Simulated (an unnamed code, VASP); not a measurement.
## ZnS in VASP and in the unnamed code

Contents of POSCAR:

```
ZnS
1.0
    3.8065185602      0.0000000000      0.0000000000
   -1.9032592801      3.2965417732      0.0000000000
    0.0000000000      0.0000000000      6.4321469704
Zn S
2 2
Direct
    0.3333333333      0.6666666667      0.0019177873
    0.6666666667      0.3333333333      0.5019177873
    0.3333333333      0.6666666667      0.3730822127
    0.6666666667      0.3333333333      0.8730822127
```

Contents of INCAR.step1:

```
  PREC = Accurate
  ENCUT = 520
  ISMEAR = 0
  SIGMA = 0.02
  LREAL = False
  LASPH = True
  NELM = 100
  GGA = PE
  ALGO = Normal
  EDIFF = 1E-4
  LWAVE = True
  LCHARG = False
```

The input INCAR.step2:

```
  PREC = Accurate
  ENCUT = 520
  EDIFF = 1E-6
  ISMEAR = 0
  SIGMA = 0.02
  LREAL = False
  LASPH = True
  NELM = 100
  ALGO = Normal
  ISIF = 2
  LWAVE = False
  LCHARG = False
  METAGGA = R2SCAN
  LMIXTAU = True
  IBRION = 2
  NSW = 60
  EDIFFG = -0.008
  ISTART = 1
```

The input KPOINTS:

```
Automatic mesh
0
Gamma
  6 6 4
```

Input for the unnamed code:

```yaml
crystal:
  lattice:
    - [3.8065185602, 0.0, 0.0]
    - [-1.9032592801, 3.2965417732, 0.0]
    - [0.0, 0.0, 6.4321469704]
  atoms:
    - { symbol: Zn, position: [0.3333333333, 0.6666666667, 0.0019177873] }
    - { symbol: Zn, position: [0.6666666667, 0.3333333333, 0.5019177873] }
    - { symbol: S, position: [0.3333333333, 0.6666666667, 0.3730822127] }
    - { symbol: S, position: [0.6666666667, 0.3333333333, 0.8730822127] }
basis:
  ecutwfc: 500
kpoints:
  mp_grid: { grid: [6, 6, 4] }
hamiltonian:
  xc: r2scan
scf:
  occupations: { method: gaussian, width: 0.02 }
output:
  forces: true
  stress: true
  eigenvalues: true
relax:
  adjacent_minimum: "off"
  f_tol: 0.008
  max_steps: 40
```

Change from the starting cell: strain along c alone, the other axes held, atoms relaxed: +3.0 %.

Alike in both runs: task relaxation of the atoms; functional r2SCAN; k mesh 6 × 6 × 4; occupations gaussian, width 0.02 eV; no spin polarisation.

|  | VASP | unnamed code |
| --- | --- | --- |
| version | VASP 6.6.1 | unnamed code |
| potentials or method | VASP PAW PBE potentials, release 64 (Zn, S) | scalar-relativistic, plane waves, PAW |
| plane-wave cutoff (eV) | 520 | 500 |
| valence electrons in the cell | 36 | 36 |

|  | VASP | unnamed code | unnamed code less VASP |
| --- | --- | --- | --- |
| gap on the k mesh at the Fermi level, each at its own relaxed structure (eV) | 2.54 | 2.53 | -0.007 |

VASP's potentials were made for PBE, not for r2SCAN. The unnamed code's warnings: stress scf threshold loose.

Time and hardware:

- unnamed code: 34 s of wall time on 1 thread of an Arm Neoverse V1, started by `dft run input.yaml --threads 1 --pin off --max-ram 2560MiB --backend cpu --events-out ev --progress --plain --runs-dir out`.

Each run was timed once on a shared host, so it is rough. The unnamed code's time covers its whole relaxation, of 3 steps. The unnamed code was a development build. These times show the scale of the cost.
